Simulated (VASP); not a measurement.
# MgO (rocksalt type): single point with PBE

Crystal: MgO (rocksalt type).

```xyz
2
Lattice="0.0000 1.9063 1.9063 1.9063 0.0000 1.9063 1.9063 1.9063 0.0000" Properties=species:S:1:pos:R:3 pbc="T T T"
Mg    0.0000    0.0000    0.0000
O     1.9063    1.9063    1.9063
```

```yaml
Program: VASP 6.6.1
Task: single point
Functional: PBE
Potentials_or_basis: VASP PAW PBE potentials, release 64 (Mg, O)
Cutoff: 600 eV
k_mesh: 15 × 15 × 15
Occupations: fermi-dirac, width 0.05 eV
Spin: no spin polarisation
Dipole_correction: no
Further_INCAR_settings: ALGO = Normal; EDIFF = 1e-06; NBANDS = 11
```

| Item | Value |
| --- | --- |
| Pressure | 96.2 GPa |
| Band gap on the k mesh | 8.23 eV |

Levels at points of the mesh, in eV from the valence-band top:
```tsv
k point	band 1	band 2	band 3	band 4	band 5	band 6	band 7	band 8
(0.00, 0.00, 0.00)	-19.09	0.00	0.00	0.00	8.23	17.44	17.44	17.44
```

It took 15 s on 1 thread of Intel(R) Xeon(R) Processor (Emerald Rapids), on a shared host, peak memory 0.16 GiB.

Caveat: the cell stands under pressure; an odd mesh through Γ misses points on the zone boundary, where band edges can lie.
